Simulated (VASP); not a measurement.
# HC10 in VASP: further runs

HC10 is run at these levels: PBE; tasks: single point.

Program: VASP 6.6.1. These are calculated values, not measurements. Logs are shortened: lines on timing, memory, paths and dates and some standing lists are left out, and cuts for length are marked.

**1. The cell of the first run**

The cell holds a wire or tube with vacuum around it, 22 atoms: a = 8.544 Å, b = 8.872 Å, c = 22.779 Å, α = 90.00°, β = 90.00°, γ = 103.93°.

**2. Single point, PBE**

Contents of INCAR:

```
SYSTEM = HC10
PREC = Accurate
ENCUT = 520
EDIFF = 1E-7
ISMEAR = 0
SIGMA = 0.1
LREAL = Auto
LASPH = .TRUE.
NELM = 80
ALGO = Normal
ISIF = 2
LWAVE = .FALSE.
LCHARG = .FALSE.
LDIPOL = .TRUE.
IDIPOL = 3
DIPOL = 0.5 0.5 0.297
GGA = PE
NBANDS = 58
```

Contents of KPOINTS:

```
Automatic mesh
0
G
  4 3 1
  0 0 0
```

Contents of POSCAR:

```
HC10
1.0
    8.5436715410      0.0000000000      0.0000000000
   -2.1359178852      8.6110540228      0.0000000000
    0.0000000000      0.0000000000     22.7788015587
C H
20 2
Direct
    0.0782061927      0.9794914374      0.1756018634
    0.5782061927      0.9794914374      0.1756018634
    0.4115395260      0.9794914374      0.1756018634
    0.9115395260      0.9794914374      0.1756018634
    0.3230790520      0.9589828748      0.2291807119
    0.8230790520      0.9589828748      0.2291807119
    0.1564123854      0.9589828748      0.2291807119
    0.6564123854      0.9589828748      0.2291807119
    0.0669021191      0.9383827998      0.2826780623
    0.5669021191      0.9383827998      0.2826780623
    0.4022889535      0.9383826011      0.2826780666
    0.9022889535      0.9383826011      0.2826780666
    0.3111130358      0.9176686260      0.3364248459
    0.8111130358      0.9176686260      0.3364248459
    0.1477209834      0.9176686383      0.3364247639
    0.6477209834      0.9176686383      0.3364247639
    0.0473696299      0.8987954532      0.3853929922
    0.5473696299      0.8987954532      0.3853929922
    0.4020260968      0.8987947219      0.3853934781
    0.9020260968      0.8987947219      0.3853934781
    0.1530087068      0.2321282990      0.4472926491
    0.4146058421      0.2321282990      0.4472926491
```

Potentials or basis: VASP PAW PBE potentials, release 64 (C, H).

Launch:

```console
$ cat potpaw_PBE.64/C/POTCAR potpaw_PBE.64/H/POTCAR > POTCAR
$ mpirun -np 1 vasp_std > vasp.out
```

OUTCAR:

```text
SYSTEM = HC10
   PREC = Accurate
   ENCUT = 520
   EDIFF = 1E-7
   ISMEAR = 0
   LREAL = Auto
   LASPH = .TRUE.
   NELM = 80
   ISIF = 2
   GGA = PE

 ion  position               nearest neighbor table
   1  0.078  0.979  0.176-   7 1.42   4 1.42
   2  0.578  0.979  0.176-   8 1.42   3 1.42
   3  0.412  0.979  0.176-   5 1.42   2 1.42
   4  0.912  0.979  0.176-   6 1.42   1 1.42
   5  0.323  0.959  0.229-   7 1.42   3 1.42  11 1.43
   6  0.823  0.959  0.229-   8 1.42   4 1.42  12 1.43
   7  0.156  0.959  0.229-   5 1.42   1 1.42   9 1.43
   8  0.656  0.959  0.229-   6 1.42   2 1.42  10 1.43
   9  0.067  0.938  0.283-  12 1.41   7 1.43  15 1.44
  10  0.567  0.938  0.283-  11 1.41   8 1.43  16 1.44
  11  0.402  0.938  0.283-  10 1.41   5 1.43  13 1.44
  12  0.902  0.938  0.283-   9 1.41   6 1.43  14 1.44
  13  0.311  0.918  0.336-  19 1.39  15 1.40  11 1.44
  14  0.811  0.918  0.336-  20 1.39  16 1.40  12 1.44
  15  0.148  0.918  0.336-  17 1.39  13 1.40   9 1.44
  16  0.648  0.918  0.336-  18 1.39  14 1.40  10 1.44
  17  0.047  0.899  0.385-  20 1.24  15 1.39
  18  0.547  0.899  0.385-  19 1.24  16 1.39
  19  0.402  0.899  0.385-  18 1.24  13 1.39
  20  0.902  0.899  0.385-  17 1.24  14 1.39
  21  0.153  0.232  0.447-
  22  0.415  0.232  0.447-

  LATTYP: Found a simple monoclinic cell.
 ALAT       =     8.5436715410
 B/A-ratio  =     2.6661607307
 C/A-ratio  =     1.0384295168
 COS(beta)  =    -0.2407481644

  Lattice vectors:

 A1 = (   8.5436715410,   0.0000000000,   0.0000000000)
 A2 = (   0.0000000000,   0.0000000000, -22.7788015587)
 A3 = (  -2.1359178852,   8.6110540228,   0.0000000000)

Analysis of symmetry for initial positions (statically):
=====================================================================
 Subroutine PRICEL returns:
 Original cell was already a primitive cell.

 Routine SETGRP: Setting up the symmetry group for a
 simple monoclinic supercell.

 Subroutine GETGRP returns: Found  1 space group operations
 (whereof  1 operations were pure point group operations)
 out of a pool of  4 trial point group operations.

The static configuration has the point symmetry C_1 .

Analysis of symmetry for dynamics (positions and initial velocities):
=====================================================================
 Subroutine PRICEL returns:
 Original cell was already a primitive cell.

 Routine SETGRP: Setting up the symmetry group for a
 simple monoclinic supercell.

 Subroutine GETGRP returns: Found  1 space group operations
 (whereof  1 operations were pure point group operations)
 out of a pool of  4 trial point group operations.

The dynamic configuration has the point symmetry C_1 .

 Subroutine INISYM returns: Found  1 space group operations
 (whereof  1 operations are pure point group operations),
 and found     1 'primitive' translations

----------------------------------------------------------------------------------------

                                     Primitive cell

  volume of cell :    1675.8368

  direct lattice vectors                    reciprocal lattice vectors
     8.543671541  0.000000000  0.000000000     0.117045698  0.029032451  0.000000000
    -2.135917885  8.611054023  0.000000000     0.000000000  0.116129802  0.000000000
     0.000000000  0.000000000 22.778801559     0.000000000  0.000000000  0.043900466

  length of vectors
     8.543671541  8.872000710 22.778801559     0.120592614  0.116129802  0.043900466

  position of ions in fractional coordinates (direct lattice)
     0.078206193  0.979491437  0.175601863
     0.578206193  0.979491437  0.175601863
     0.411539526  0.979491437  0.175601863
     0.911539526  0.979491437  0.175601863
     0.323079052  0.958982875  0.229180712
     0.823079052  0.958982875  0.229180712
[... 14 lines left out ...]
     0.153008707  0.232128299  0.447292649
     0.414605842  0.232128299  0.447292649

  ion indices of the primitive-cell ions
   primitive index   ion index
                 1           1
                 2           2
                 3           3
                 4           4
                 5           5
                 6           6
[... 14 lines left out ...]
                21          21
                22          22

----------------------------------------------------------------------------------------

 KPOINTS: Automatic mesh

Automatic generation of k-mesh.
 Grid dimensions read from file:
 generate k-points for:    4    3    1

 Generating k-lattice:

  Cartesian coordinates                     Fractional coordinates (reciprocal lattice)
     0.029261425  0.007258113  0.000000000     0.250000000 -0.000000000  0.000000000
     0.000000000  0.038709934  0.000000000     0.000000000  0.333333333  0.000000000
     0.000000000  0.000000000  0.043900466     0.000000000  0.000000000  1.000000000

  Length of vectors
     0.030148154  0.038709934  0.043900466

  Shift w.r.t. Gamma in fractional coordinates (k-lattice)
     0.000000000  0.000000000  0.000000000

 Subroutine IBZKPT returns following result:
 ===========================================

 Found      7 irreducible k-points:

 Following reciprocal coordinates:
            Coordinates               Weight
  0.000000  0.000000  0.000000      1.000000
  0.250000  0.000000  0.000000      2.000000
  0.500000  0.000000  0.000000      1.000000
  0.000000  0.333333  0.000000      2.000000
  0.250000  0.333333  0.000000      2.000000
  0.500000  0.333333  0.000000      2.000000
 -0.250000  0.333333  0.000000      2.000000
   k-points           NKPTS =      7   k-points in BZ     NKDIM =      7   number of bands    NBANDS=     58
   number of dos      NEDOS =    301   number of ions     NIONS =     22
   total plane-waves  NPLWV = 806400
   dimension x,y,z NGX =    64 NGY =   70 NGZ =  180
   dimension x,y,z NGXF=   128 NGYF=  140 NGZF=  360
   ions per type =              20   2
   NGX,Y,Z   is equivalent  to a cutoff of  12.45, 13.12, 13.14 a.u.
   NGXF,Y,Z  is equivalent  to a cutoff of  24.91, 26.23, 26.27 a.u.
 SYSTEM =  HC10
   PREC   = accura    normal or accurate (medium, high low for compatibility)
   ISTART =      0    job   : 0-new  1-cont  2-samecut
   ICHARG =      2    charge: 1-file 2-atom 10-const
   ISPIN  =      1    spin polarized calculation?
   LNONCOLLINEAR =      F non collinear calculations
   LSORBIT =      F    spin-orbit coupling
   LASPH  =      T    aspherical Exc in radial PAW
   ENCUT  =  520.0 eV  38.22 Ry    6.18 a.u.  15.89 16.50 42.35*2*pi/ulx,y,z
   NELM   =     80;   NELMIN=  2; NELMDL= -5     # of ELM steps
   EDIFF  = 0.1E-06   stopping-criterion for ELM
   LREAL  =      T    real-space projection
   EDIFFG = 0.1E-05   stopping-criterion for IOM
   NSW    =      0    number of steps for IOM
   IBRION =     -1    ionic relax: 0-MD 1-quasi-New 2-CG
   NFREE  =      0    steps in history (QN), initial steepest desc. (CG)
   ISIF   =      2    stress and relaxation
   ISYM   =      2    0-nonsym 1-usesym 2-fastsym
   POTIM  = 0.5000    time-step for ionic-motion
   TEBEG  =    0.0;   TEEND  =   0.0 temperature during run
   PSTRESS=    0.0 pullay stress
   NELECT =      82.0000    total number of electrons
   NUPDOWN=      -1.0000    fix difference up-down
   EMIN   =  10.00;   EMAX   =-10.00  energy-range for DOS
   EFERMI =   0.00;   METHOD = LEGACY
   ISMEAR =     0;   SIGMA  =   0.10  broadening in eV -4-tet -1-fermi 0-gaus
   EFERMI_NEDOS =   21; number of points for ismear=-14 and -15
   IALGO  =     38    algorithm
   IMIX   =      4    mixing-type and parameters
     AMIX     =   0.40;   BMIX     =  1.00
     AMIX_MAG =   1.60;   BMIX_MAG =  1.00
  volume/ion in A,a.u.               =      76.17       514.05
  Fermi-wavevector in a.u.,A,eV,Ry     =   0.598782  1.131534  4.878234  0.358540
  Thomas-Fermi vector in A             =   1.650017
   LORBIT       =      0    0 simple, 1 ext, 2 COOP (PROOUT), +10 PAW based schemes
   GGA     = PE    functional components
   LHFCALC =     F    Hartree Fock is set to
   AEXX    =    0.0000 exact exchange contribution
   IVDW    =     0    specifies the selected vdW correction
   LEPSILON=     F    determine dielectric tensor
   LRPA    =     F    only Hartree local field effects (RPA)
 non-spin polarized calculation
 Gauss-broadening in eV      SIGMA  =   0.10
  energy-cutoff  :      520.00
  volume of cell :     1675.84
 maximum number of plane-waves:     45188
   NGX = 31   NGY = 33   NGZ = 85

 number of electron      82.0000000 magnetization

 dipolmoment           0.000000      0.000000     -0.203732 electrons x Angstroem

 Free energy of the ion-electron system (eV)
  ---------------------------------------------------
  ext. energy  EPLUGINS =         0.00000000
  ---------------------------------------------------
  free energy    TOTEN  =      -167.05425203 eV

  energy without entropy =     -167.04615539  energy(sigma->0) =     -167.05020371

 E-fermi :  -4.7665     XC(G=0):  -1.9547

 val. band max:       -4.8839125101   @ k =   0.0000   0.0000   0.0000
 cond. band min:      -4.6243613002   @ k =  -0.2500   0.3333   0.0000
 fundamental gap:      0.2595512099
 Fermi energy:        -4.7664714878

 k-point     1 :       0.0000    0.0000    0.0000
  band No.  band energies     occupation
      1     -23.2103      2.00000
      2     -21.9203      2.00000
      3     -21.6479      2.00000
      4     -21.3991      2.00000
      5     -20.2232      2.00000
      6     -19.7990      2.00000
[... 45 lines left out ...]
     52      -0.2119      0.00000
     53       0.4987      0.00000

 k-point     2 :       0.2500    0.0000    0.0000
  band No.  band energies     occupation
      1     -23.1207      2.00000
      2     -22.4133      2.00000
      3     -21.3154      2.00000
      4     -21.0269      2.00000
      5     -20.5849      2.00000
      6     -19.2691      2.00000
[... 45 lines left out ...]
     52      -0.0729      0.00000
     53       0.6566      0.00000

 k-point     3 :       0.5000    0.0000    0.0000
  band No.  band energies     occupation
      1     -22.8542      2.00000
      2     -22.8517      2.00000
      3     -21.0731      2.00000
      4     -21.0720      2.00000
      5     -20.0193      2.00000
      6     -20.0167      2.00000
[... 45 lines left out ...]
     52      -0.6370      0.00000
     53       0.3058      0.00000

 k-point     4 :       0.0000    0.3333    0.0000
  band No.  band energies     occupation
      1     -23.2103      2.00000
      2     -21.9203      2.00000
      3     -21.6479      2.00000
      4     -21.3991      2.00000
      5     -20.2233      2.00000
      6     -19.7990      2.00000
[... 45 lines left out ...]
     52       0.0709      0.00000
     53       0.5904      0.00000

 k-point     5 :       0.2500    0.3333    0.0000
  band No.  band energies     occupation
      1     -23.1207      2.00000
      2     -22.4133      2.00000
      3     -21.3154      2.00000
      4     -21.0269      2.00000
      5     -20.5849      2.00000
      6     -19.2691      2.00000
[... 45 lines left out ...]
     52       0.3076      0.00000
     53       0.7469      0.00000

 k-point     6 :       0.5000    0.3333    0.0000
  band No.  band energies     occupation
      1     -22.8542      2.00000
      2     -22.8517      2.00000
      3     -21.0731      2.00000
      4     -21.0720      2.00000
      5     -20.0193      2.00000
      6     -20.0167      2.00000
[... 45 lines left out ...]
     52      -0.6360      0.00000
     53       0.4017      0.00000

 k-point     7 :      -0.2500    0.3333    0.0000
  band No.  band energies     occupation
      1     -23.1207      2.00000
      2     -22.4133      2.00000
      3     -21.3154      2.00000
      4     -21.0269      2.00000
      5     -20.5849      2.00000
      6     -19.2691      2.00000
[... 45 lines left out ...]
     52       0.1074      0.00000
     53       0.7412      0.00000
 [bands above 53 left out]

------------------------ aborting loop because EDIFF is reached ----------------------------------------

 vacuum level on the upper side and lower side of the slab       (xc-potential included)        -0.275         0.218

  FORCE on cell =-STRESS in cart. coord.  units (eV):
  Direction    XX          YY          ZZ          XY          YZ          ZX
  --------------------------------------------------------------------------------------
  -------------------------------------------------------------------------------------
  Total       -6.8958630     -0.4904004     -5.2010030      0.0352497      0.6045073      0.0473378
  in kB       -6.5927632     -0.4688454     -4.9723989      0.0337003      0.5779369      0.0452572
  external PRESSURE =      -4.0113358 kB  Pullay stress =       0.0000000 kB

 VOLUME and BASIS-vectors are now :
 -----------------------------------------------------------------------------
  energy-cutoff  :      520.00
  volume of cell :     1675.84
      direct lattice vectors                 reciprocal lattice vectors
     8.543671541  0.000000000  0.000000000     0.117045698  0.029032451  0.000000000
    -2.135917885  8.611054023  0.000000000     0.000000000  0.116129802  0.000000000
     0.000000000  0.000000000 22.778801559     0.000000000  0.000000000  0.043900466

 POSITION                                       TOTAL-FORCE (eV/Angst)
 -----------------------------------------------------------------------------------
     -1.42395      8.43445      4.00000        -6.816767     -0.155451      1.122471
      2.84789      8.43445      4.00000        -6.817688     -0.161912      1.119628
      1.42395      8.43445      4.00000         6.815696     -0.159393      1.121473
      5.69578      8.43445      4.00000         6.815828     -0.164763      1.122157
      0.71197      8.25785      5.22046        -0.452858      0.164686     -1.154291
      4.98381      8.25785      5.22046        -0.436261      0.166823     -1.151217
[... 14 lines left out ...]
      0.81145      1.99887     10.18879         1.950262     -0.048403     -0.024162
      3.04645      1.99887     10.18879        -1.934399     -0.040670     -0.022269
 -----------------------------------------------------------------------------------
    total drift:                               -0.025783     -0.001203      0.048184

  FREE ENERGIE OF THE ION-ELECTRON SYSTEM (eV)
  ---------------------------------------------------
  free  energy   TOTEN  =      -167.0542520268 eV

  energy  without entropy=     -167.0461553897  energy(sigma->0) =     -167.05020371

 vacuum level on the upper side and lower side of the slab         0.872         1.375
```

Wall time 40 min (1 thread of Intel Xeon Platinum 8488C (Sapphire Rapids), shared host); peak memory 1.6 GiB.

What came out:

- Free energy: -167.0543 eV
- Largest force: 6.911 eV/Å
- Band gap on the k mesh: 0.26 eV (least direct gap 0.33 eV)

Forces in eV/Å, atoms in the order of the input:
```
C   -6.817 -0.155  1.122
C   -6.818 -0.162  1.120
C    6.816 -0.159  1.121
C    6.816 -0.165  1.122
C   -0.453  0.165 -1.154
C   -0.436  0.167 -1.151
C    0.458  0.162 -1.158
C    0.444  0.165 -1.148
C   -0.011  0.002 -0.004
C   -0.016  0.016 -0.023
C    0.018  0.005 -0.010
C    0.019  0.019 -0.023
C   -0.134 -0.012  0.001
C   -0.053 -0.031  0.036
C    0.119 -0.009  0.006
C    0.045 -0.023  0.044
C    0.015  0.047  0.033
C    0.052  0.006  0.021
C   -0.014  0.048  0.060
C   -0.065  0.004  0.033
H    1.950 -0.048 -0.024
H   -1.934 -0.041 -0.022
```

(Part 1 of 2 ends here.)
